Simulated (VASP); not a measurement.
## C: single point with LDA

The system is C.

```
CELL_PARAMETERS angstrom
2.49228 0.00000 0.00000
-1.24614 2.15838 0.00000
0.00000 0.00000 12.29308
ATOMIC_POSITIONS crystal
C 0.66667 0.33333 0.35494
C 0.33333 0.66667 0.85494
C 0.66667 0.33333 0.14506
C 0.33333 0.66667 0.64506
C 0.66667 0.33333 0.47923
C 0.33333 0.66667 0.97923
C 0.66667 0.33333 0.02077
C 0.33333 0.66667 0.52077
C 0.00000 0.00000 0.81314
C 0.00000 0.00000 0.31314
C 0.00000 0.00000 0.68686
C 0.00000 0.00000 0.18686
```

```
Program             : VASP 6.6.1
Task                : single point
Functional          : LDA
Potentials or basis : VASP PAW LDA potentials, release 64 (C_h)
Cutoff              : 1300 eV
k mesh              : 12 × 12 × 3
Occupations         : fermi-dirac, width 0.05 eV
Spin                : no spin polarisation
```

| Item | Value |
| --- | --- |
| Pressure | 0.9 GPa |
| Band gap on the k mesh | 4.50 eV (least direct gap 5.41 eV) |

Levels at points of the mesh, in eV from the valence-band top:
```
           k point  band 22  band 23  band 24  band 25  band 26  band 27
(0.00, 0.00, 0.00)    -0.16     0.00     0.00     5.41     5.41     5.54
(0.50, 0.00, 0.00)    -4.13    -3.71    -2.98     4.66     5.25     5.30
```

It took 2.5 min on 1 thread of AMD EPYC 9R45 96-Core Processor (Zen 5), with other jobs on the host, peak memory 0.38 GiB.

A k mesh can miss the band edges.
